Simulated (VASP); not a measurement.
# Ir2Rh3 in VASP: further runs, part 2 of 2

VASP 6.6.1. Earlier steps stand in the parts before.

## (5) Single point, PBE

INCAR

```
SYSTEM = Ir2Rh3
PREC = Accurate
ENCUT = 520
EDIFF = 1E-7
ISMEAR = 0
SIGMA = 0.2
LREAL = .FALSE.
LASPH = .TRUE.
NELM = 100
ALGO = Fast
ISIF = 2
LWAVE = .FALSE.
LCHARG = .FALSE.
GGA = PE
NBANDS = 74
```

KPOINTS

```
Automatic mesh
0
G
  12 12 1
  0 0 0
```

POSCAR

```
Ir2Rh3
1.0
    2.7347286421      0.0000000000      0.0000000000
   -1.3673643210      2.3683444765      0.0000000000
    0.0000000000      0.0000000000     22.0352943498
Ir Rh
4 6
Direct
    0.3333333333      0.6666666667      0.0000000000
    0.6666666667      0.3333333333      0.2995435338
    0.6666666667      0.3333333333      0.5000000000
    0.6666666667      0.3333333333      0.7004564662
    0.3333333333      0.6666666667      0.7998370922
    0.3333333333      0.6666666667      0.2001629078
    0.3333333333      0.6666666667      0.3998668335
    0.3333333333      0.6666666667      0.6001331665
    0.6666666667      0.3333333333      0.9004982727
    0.6666666667      0.3333333333      0.0995017273
```

Command:

```bash
> cat potpaw_PBE.64/Ir/POTCAR potpaw_PBE.64/Rh_pv/POTCAR > POTCAR
> mpirun -np 1 vasp_std > vasp.out
```

Wall time 7.7 min (1 thread of Intel Xeon 6975P-C (Granite Rapids), shared host); peak memory 0.33 GiB.

The run converged. Its results:

| Item | Value |
| --- | --- |
| Free energy | -78.7247 eV |
| Pressure | 0.7 GPa |
| Largest force | 0.022 eV/Å |
| Band gap on the k mesh | zero (bands 63 and 64 overlap by 2.14 eV) |

Forces on the atoms (eV/Å):
```
Ir   0.000  0.000  0.000
Ir   0.000  0.000  0.018
Ir   0.000  0.000  0.000
Ir   0.000  0.000 -0.018
Rh   0.000  0.000  0.021
Rh   0.000  0.000 -0.021
Rh   0.000  0.000 -0.007
Rh   0.000  0.000  0.007
Rh   0.000  0.000 -0.022
Rh   0.000  0.000  0.022
```

Stress tensor (GPa, compression positive):
```
0.09 0.00 0.00
0.00 0.09 0.00
0.00 0.00 1.80
```

Levels at points of the mesh, in eV from the Fermi level:
```csv
k point,band 57,band 58,band 59,band 60,band 61,band 62,band 63,band 64,band 65,band 66
"(0.00, 0.00, 0.00)",-2.02,-1.59,-1.59,-1.58,-1.58,-1.15,-1.08,-0.85,-0.76,-0.24
"(0.50, 0.00, 0.00)",0.41,0.41,0.45,0.47,0.53,0.54,0.54,0.77,1.14,1.15
```

Caveat: the highest band is partly filled, so the run has too few bands; spin-orbit coupling is left out, which moves the levels of the heavy elements.

## (6) Relaxation of cell and atoms, PBE

This run uses another cell than the first one, of 13.82 Å³/atom.

INCAR

```
SYSTEM = Ir2Rh3
ALGO = Fast
EDIFF = 1E-6
EDIFFG = -0.04
ENCUT = 600
GGA = PE
IBRION = 2
ISIF = 3
ISMEAR = 0
LASPH = .True.
LCHARG = .False.
LREAL = .False.
LWAVE = .False.
NELM = 80
NSW = 90
PREC = Accurate
SIGMA = 0.1
```

KPOINTS

```
k-points
0
Gamma
  6 6 1
  0 0 0
```

POSCAR

```
Ir2Rh3
1.0
    2.7178109600      0.0000000000      0.0000000000
   -1.3589054800      2.3536933300      0.0000000000
    0.0000000000      0.0000000000     21.6116800700
Ir Rh
4 6
Direct
    0.3333333300      0.6666666700      0.0000000000
    0.6666666700      0.3333333300      0.3000000000
    0.6666666700      0.3333333300      0.5000000000
    0.6666666700      0.3333333300      0.7000000000
    0.3333333300      0.6666666700      0.8000000000
    0.3333333300      0.6666666700      0.2000000000
    0.3333333300      0.6666666700      0.4000000000
    0.3333333300      0.6666666700      0.6000000000
    0.6666666700      0.3333333300      0.9000000000
    0.6666666700      0.3333333300      0.1000000000
```

Potentials or basis: VASP PAW PBE potentials, release 64 (Ir, Rh_pv).

Command:

```bash
> cat potpaw_PBE.64/Ir/POTCAR potpaw_PBE.64/Rh_pv/POTCAR > POTCAR
> mpirun -np 1 vasp_std > vasp.out
```

Run time: 10 min. Hardware: 1 thread of Intel Xeon 6975P-C (Granite Rapids), shared host; peak memory 0.39 GiB.

The run converged. Its results:

```yaml
Free_energy: -78.4685 eV
Relaxed_volume: 14.31 Å³/atom
Relaxed_cell: a = 2.746 Å, b = 2.746 Å, c = 21.921 Å, α = 90.00°, β = 90.00°, γ = 120.00°
Space_group_after_relaxing_to_0.1_Å: P-6m2 (No. 187)
Energy_gained_by_relaxing: 16.7 meV/atom
Ionic_steps: 6
Pressure_after_relaxing: 0.0 GPa
Largest_force_after_relaxing: 0.028 eV/Å
Band_gap_on_the_k_mesh: zero (bands 63 and 64 overlap by 2.03 eV)
```

Forces on the atoms (eV/Å):
```
Ir   0.000  0.000  0.000
Ir   0.000  0.000  0.002
Ir   0.000  0.000  0.000
Ir   0.000  0.000 -0.002
Rh   0.000  0.000  0.008
Rh   0.000  0.000 -0.008
Rh   0.000  0.000 -0.016
Rh   0.000  0.000  0.016
Rh   0.000  0.000  0.028
Rh   0.000  0.000 -0.028
```

Stress tensor (GPa, compression positive):
```
 0.10  0.00  0.00
 0.00  0.10  0.00
 0.00  0.00 -0.08
```

Step by step:
| step | energy change (eV) | largest force (eV/Å) | pressure (GPa) | volume (Å³) |
| --- | --- | --- | --- | --- |
| 1 | 0.0000 | 0.1851 | 10.95 | 138.25 |
| 2 | 0.9860 | 0.2548 | -22.27 | 158.03 |
| 3 | -0.1627 | 0.1753 | -0.51 | 143.34 |
| 4 | -0.1630 | 0.1744 | -0.09 | 143.13 |
| 5 | -0.1668 | 0.0488 | 0.02 | 143.11 |
| 6 | -0.1669 | 0.0280 | 0.04 | 143.10 |

Final structure:
```
Ir Rh
1.0
     2.74557    0.00000    0.00000
    -1.37279    2.37773    0.00000
     0.00000    0.00000   21.92059
Ir Rh
4 6
Direct
  0.33333 0.66667 0.00000
  0.66667 0.33333 0.29962
  0.66667 0.33333 0.50000
  0.66667 0.33333 0.70038
  0.33333 0.66667 0.79951
  0.33333 0.66667 0.20049
  0.33333 0.66667 0.40003
  0.33333 0.66667 0.59997
  0.66667 0.33333 0.90049
  0.66667 0.33333 0.09951
```

Levels at points of the mesh, in eV from the Fermi level:
| k point | band 63 | band 64 | band 65 | band 66 | band 67 | band 68 | band 69 | band 70 |
| --- | --- | --- | --- | --- | --- | --- | --- | --- |
| (0.00, 0.00, 0.00) | -0.97 | -0.80 | -0.80 | -0.72 | -0.72 | -0.18 | -0.18 | 0.07 |
| (0.50, 0.00, 0.00) | 0.60 | 0.84 | 1.17 | 1.19 | 1.19 | 1.23 | 1.31 | 1.57 |

Caveat: the k points lie up to 0.44 Å⁻¹ apart in the final cell, too coarse for converged energies and pressures of a metal; spin-orbit coupling is left out, which moves the levels of the heavy elements.

## (7) Single point, PBE, collinear spin, ferromagnetic start

INCAR

```
SYSTEM = Ir2Rh3
PREC = Accurate
ENCUT = 520
EDIFF = 1E-6
ISMEAR = 0
SIGMA = 0.1
LREAL = .False.
LASPH = .True.
NELM = 150
ALGO = Normal
ISIF = 2
LWAVE = .False.
LCHARG = .True.
ISPIN = 2
MAGMOM = 1 1 1 1 1 1 1 1 1 1
LORBIT = 11
LMAXMIX = 4
GGA = PE
LELF = .True.
LVHAR = .True.
NBANDS = 78
```

KPOINTS

```
Automatic mesh
0
Gamma
  6 6 1
  0 0 0
```

POSCAR

```
Ir2Rh3
1.0
    2.7461957583      0.0000000000      0.0000000000
   -1.3730978791      2.3782752904      0.0000000000
    0.0000000000      0.0000000000     21.9057814692
Ir Rh
4 6
Direct
    0.3333333333      0.6666666667      0.0000000000
    0.6666666667      0.3333333333      0.2995403358
    0.6666666667      0.3333333333      0.5000000000
    0.6666666667      0.3333333333      0.7004596642
    0.3333333333      0.6666666667      0.7996746531
    0.3333333333      0.6666666667      0.2003253469
    0.3333333333      0.6666666667      0.3999095043
    0.3333333333      0.6666666667      0.6000904957
    0.6666666667      0.3333333333      0.9006256562
    0.6666666667      0.3333333333      0.0993743438
```

Potentials or basis: VASP PAW PBE potentials, release 64 (Ir, Rh_pv).

Command:

```bash
> cat potpaw_PBE.64/Ir/POTCAR potpaw_PBE.64/Rh_pv/POTCAR > POTCAR
> mpirun -np 1 vasp_std > vasp.out
```

OUTCAR:

```text
SYSTEM = Ir2Rh3
   PREC = Accurate
   ENCUT = 520
   EDIFF = 1E-6
   ISMEAR = 0
   LREAL = .False.
   LASPH = .True.
   NELM = 150
   ISIF = 2
   ISPIN = 2
   LORBIT = 11
   GGA = PE

 ion  position               nearest neighbor table
   1  0.333  0.667  0.000-   9 2.69  10 2.69   9 2.69  10 2.69   9 2.69  10 2.69
   2  0.667  0.333  0.300-   6 2.69   6 2.69   6 2.69   7 2.71   7 2.71   7 2.71
   3  0.667  0.333  0.500-   7 2.71   8 2.71   7 2.71   8 2.71   7 2.71   8 2.71
   4  0.667  0.333  0.700-   5 2.69   5 2.69   5 2.69   8 2.71   8 2.71   8 2.71
   5  0.333  0.667  0.800-   4 2.69   4 2.69   4 2.69   9 2.72   9 2.72   9 2.72
   6  0.333  0.667  0.200-   2 2.69   2 2.69   2 2.69  10 2.72  10 2.72  10 2.72
   7  0.333  0.667  0.400-   3 2.71   3 2.71   3 2.71   2 2.71   2 2.71   2 2.71
   8  0.333  0.667  0.600-   3 2.71   3 2.71   3 2.71   4 2.71   4 2.71   4 2.71
   9  0.667  0.333  0.901-   1 2.69   1 2.69   1 2.69   5 2.72   5 2.72   5 2.72
  10  0.667  0.333  0.099-   1 2.69   1 2.69   1 2.69   6 2.72   6 2.72   6 2.72

  LATTYP: Found a hexagonal cell.
 ALAT       =     2.7461957583
 C/A-ratio  =     7.9767734704

  Lattice vectors:

 A1 = (   2.7461957583,   0.0000000000,   0.0000000000)
 A2 = (  -1.3730978791,   2.3782752904,   0.0000000000)
 A3 = (   0.0000000000,   0.0000000000,  21.9057814692)

Analysis of symmetry for initial positions (statically):
[... 1309 lines left out ...]
     0.000000000  0.000000000 21.905781469     0.000000000  0.000000000  0.045650049

 POSITION                                       TOTAL-FORCE (eV/Angst)
 -----------------------------------------------------------------------------------
     -0.00000      1.58552      0.00000        -0.000000     -0.000000      0.000000
      1.37310      0.79276      6.56167        -0.000000     -0.000000     -0.013404
      1.37310      0.79276     10.95289        -0.000000     -0.000000      0.000000
      1.37310      0.79276     15.34412        -0.000000     -0.000000      0.013404
     -0.00000      1.58552     17.51750        -0.000000     -0.000000     -0.008336
     -0.00000      1.58552      4.38828         0.000000      0.000000      0.008336
     -0.00000      1.58552      8.76033         0.000000      0.000000      0.007583
     -0.00000      1.58552     13.14545         0.000000      0.000000     -0.007583
      1.37310      0.79276     19.72891        -0.000000     -0.000000      0.005091
      1.37310      0.79276      2.17687         0.000000      0.000000     -0.005091
 -----------------------------------------------------------------------------------
    total drift:                               -0.000001      0.000000      0.000000

  FREE ENERGIE OF THE ION-ELECTRON SYSTEM (eV)
  ---------------------------------------------------
  free  energy   TOTEN  =       -78.4714049605 eV

  energy  without entropy=      -78.3743312756  energy(sigma->0) =      -78.42286812

 total charge

# of ion       s       p       d       tot
------------------------------------------
    1        0.678   0.679   6.912   8.270
    2        0.677   0.676   6.912   8.265
    3        0.675   0.673   6.914   8.262
    4        0.677   0.676   6.912   8.265
    5        0.392   6.291   7.067  13.750
    6        0.392   6.291   7.067  13.750
    7        0.388   6.303   7.077  13.768
    8        0.388   6.303   7.077  13.768
    9        0.392   6.290   7.069  13.751
   10        0.392   6.290   7.069  13.751
--------------------------------------------------
tot          5.052  40.472  70.075 115.600

 magnetization (x)

# of ion       s       p       d       tot
------------------------------------------
    1        0.000  -0.000   0.000   0.000
    2        0.000   0.000   0.000   0.000
    3       -0.000  -0.000  -0.000  -0.000
    4        0.000   0.000   0.000   0.000
    5       -0.000  -0.000   0.000   0.000
    6       -0.000  -0.000   0.000   0.000
    7        0.000  -0.000  -0.000  -0.000
    8        0.000  -0.000  -0.000  -0.000
    9       -0.000  -0.000   0.000   0.000
   10       -0.000  -0.000   0.000   0.000
--------------------------------------------------
tot         -0.000  -0.000   0.001   0.001
```

OSZICAR:

```text
N       E                     dE             d eps       ncg     rms          rms(c)
DAV:   1     0.174048665599E+04    0.17405E+04   -0.70128E+04  2296   0.180E+03
DAV:   2     0.184246066505E+02   -0.17221E+04   -0.16624E+04  2222   0.586E+02
DAV:   3    -0.798836839152E+02   -0.98308E+02   -0.85923E+02  2474   0.146E+02
[... 26 lines left out ...]
DAV:  30    -0.784713995876E+02   -0.16000E-04   -0.25683E-05  2056   0.203E-02    0.446E-02
DAV:  31    -0.784714047679E+02   -0.51803E-05   -0.73082E-06  1740   0.128E-02    0.364E-02
DAV:  32    -0.784714039485E+02    0.81941E-06   -0.11631E-05  2006   0.135E-02    0.156E-02
DAV:  33    -0.784714049581E+02   -0.10096E-05   -0.23602E-06  1268   0.623E-03    0.980E-03
DAV:  34    -0.784714049605E+02   -0.23720E-08   -0.10836E-06  1128   0.455E-03
   1 F= -.78471405E+02 E0= -.78422868E+02  d E =-.970737E-01  mag=     0.0013
```

stdout:

```text
POSCAR found type information on POSCAR IrRh
 POSCAR found :  2 types and      10 ions
 scaLAPACK will be used
 LDA part: xc-table for (Slater+PW92), standard interpolation
 POSCAR, INCAR and KPOINTS ok, starting setup
 FFT: planning ... GRIDC
 FFT: planning ... GRID_SOFT
 FFT: planning ... GRID
 WAVECAR not read
 entering main loop
```

Run time: 3.6 min. Hardware: 1 thread of Intel Xeon 6975P-C (Granite Rapids), shared host; peak memory 0.36 GiB.

What came out:

* Free energy: -78.4714 eV
* Pressure: 0.1 GPa
* Largest force: 0.013 eV/Å
* Band gap on the k mesh: zero (filled and empty bands overlap)
* Net moment: 0.00 μB per cell
* Valence electrons inside the program's atomic spheres: Ir 8.27, 8.26 (each value once); Rh 13.75, 13.77 (each value once)

Forces in eV/Å, atoms in the order of the input:
```
Ir   0.000  0.000  0.000
Ir   0.000  0.000 -0.013
Ir   0.000  0.000  0.000
Ir   0.000  0.000  0.013
Rh   0.000  0.000 -0.008
Rh   0.000  0.000  0.008
Rh   0.000  0.000  0.008
Rh   0.000  0.000 -0.008
Rh   0.000  0.000  0.005
Rh   0.000  0.000 -0.005
```

Stress tensor (GPa, compression positive):
```
0.12 0.00 0.00
0.00 0.12 0.00
0.00 0.00 0.21
```

Caveat: the k points lie up to 0.44 Å⁻¹ apart, too coarse for converged energies and pressures of a metal; spin-orbit coupling is left out, which moves the levels of the heavy elements.

## (8) Summary

| task | spin | cell | k mesh | cutoff (eV) | smearing | second try | gap on the mesh (eV) | pressure (GPa) | largest force (eV/Å) |
| --- | --- | --- | --- | --- | --- | --- | --- | --- | --- |
| single point | off | a = 2.731, b = 2.731, c = 22.125 Å, angles 90.0, 90.0, 120.0°, 10 atoms, atomic positions A | 12 × 12 × 1 | 500 | gaussian 0.2 eV | not_converged | none | 0.3 | 0.02 |
| single point | off | a = 2.718, b = 2.718, c = 21.612 Å, angles 90.0, 90.0, 120.0°, 10 atoms, atomic positions B | 6 × 6 × 1 | 520 | gaussian 0.1 eV | - | none | 11.0 | 0.19 |
| single point | off | a = 2.746, b = 2.746, c = 21.906 Å, angles 90.0, 90.0, 120.0°, 10 atoms, atomic positions C | 6 × 6 × 1 | 520 | gaussian 0.1 eV | - | none | 0.1 | 0.01 |
| single point | off | a = 2.735, b = 2.735, c = 22.035 Å, angles 90.0, 90.0, 120.0°, 10 atoms, atomic positions D | 12 × 12 × 1 | 520 | gaussian 0.2 eV | - | none | 0.7 | 0.02 |
| relaxation of cell and atoms | off | relaxed from a = 2.718, b = 2.718, c = 21.612 Å, angles 90.0, 90.0, 120.0°, 10 atoms, atomic positions B | 6 × 6 × 1 | 600 | gaussian 0.1 eV | - | none | 0.0 | 0.03 |
| single point | collinear, ferromagnetic start | a = 2.746, b = 2.746, c = 21.906 Å, angles 90.0, 90.0, 120.0°, 10 atoms, atomic positions C | 6 × 6 × 1 | 520 | gaussian 0.1 eV | - | none | 0.1 | 0.01 |

Alike in all rows: level PBE; potentials or basis VASP PAW PBE potentials, release 64 (Ir, Rh_pv).

Caveats: some runs use coarse meshes; spin-orbit coupling is left out, which moves the levels of the heavy elements; the highest band is partly filled, so the run has too few bands (at least some runs).

Absolute energies hang on the potentials; compare differences alone.
